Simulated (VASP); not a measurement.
Set up this calculation in VASP 6.6.1, as the native input.

| Property | Result |
| --- | --- |
| Task | single point |
| Functional | PBEsol |
| Potentials or basis | VASP PAW PBE potentials, release 64 (Mo_sv) |
| Cutoff | 520 eV |
| k mesh | 18 × 18 × 18 |
| Occupations | gaussian, width 0.15 eV |
| Spin | no spin polarisation |
| Dipole correction | no |
| Further INCAR settings | ALGO = Fast; EDIFF = 1e-06; NBANDS = 13 |

The structure of Mo lies in POSCAR:

```
Mo
1.0
    2.8722859171      0.0000000000      0.0000000000
   -1.4361429585      2.4874725711      0.0000000000
    0.0000000000      0.0000000000      2.6829397350
Mo
1
Direct
    0.0000000000      0.0000000000      0.5000000000
```

This isn't the form of Mo at room conditions, which is bcc.

This cell differs from its parent crystal: strain +0.050 along x and y, +0.050 along z.

One way to write it, as run:

INCAR

```
SYSTEM = Mo
PREC = Accurate
ENCUT = 520
EDIFF = 1E-6
ISMEAR = 0
SIGMA = 0.15
LREAL = .False.
LASPH = .True.
NELM = 100
ALGO = Fast
ISIF = 2
LWAVE = .False.
LCHARG = .False.
GGA = PS
NBANDS = 13
```

KPOINTS

```
regular mesh
0
Gamma
  18 18 18
  0 0 0
```

Potentials or basis: VASP PAW PBE potentials, release 64 (Mo_sv).

Launch:

```console
$ cat potpaw_PBE.64/Mo_sv/POTCAR > POTCAR
$ mpirun -np 1 vasp_std > vasp.out
```

It gave:

```json
{"Pressure": "-26.1 GPa", "Band gap on the k mesh": "zero (bands 7 and 8 overlap by 1.44 eV)"}
```

Caveat: the cell differs from its parent crystal (strain +0.050 along x and y, +0.050 along z); the cell stands under tension; the PAW data sets were made with another functional, which shifts forces and pressure a little.

Wall time 31 s on 1 thread of Intel(R) Xeon(R) Platinum 8559C (Emerald Rapids), on a shared host, peak memory 0.2 GiB.
